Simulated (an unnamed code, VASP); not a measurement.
# Sn in VASP and in the unnamed code

```
CELL_PARAMETERS angstrom
0.00000 3.23334 3.23334
3.23334 0.00000 3.23334
3.23334 3.23334 0.00000
ATOMIC_POSITIONS crystal
Sn 0.50000 0.50000 0.50000
Sn 0.75000 0.75000 0.75000
```

Alike in both runs: task relaxation of cell and atoms; functional LDA; k mesh 14 × 14 × 14; occupations fermi-dirac, width 0.1 eV; no spin polarisation.

|  | VASP | unnamed code |
| --- | --- | --- |
| version | VASP 6.6.1 | unnamed code |
| potentials or method | VASP PAW LDA potentials, release 64 (Sn_d) | PAW with the unnamed code's default frozen-core files, scalar-relativistic |
| plane-wave cutoff (eV) | 600 | 420 |
| valence electrons in the cell | 28 | 28 |

|  | VASP | unnamed code | unnamed code less VASP |
| --- | --- | --- | --- |
| relaxed volume (Å³/atom) | 33.96 | 33.92 | -0.038 |
| relaxed length of the cell vector where the two differ most in proportion (Å) | 4.580 | 4.578 | -0.0017 |

LDA's correlation is that of Perdew and Zunger in VASP and of Perdew and Wang (1992) in the unnamed code.

Cost of the runs:

- unnamed code: 11 s of wall time on 1 thread of an Intel Xeon 6975P-C (Granite Rapids), started by `dft run input.yaml --threads 1 --pin off --max-ram 3072MiB --backend cpu --events-out ev --progress --plain --runs-dir out`.

Each time is that of a single run on a host shared with other jobs, which can slow it. The unnamed code's time covers its whole relaxation, of 4 steps. The unnamed code was a development build.
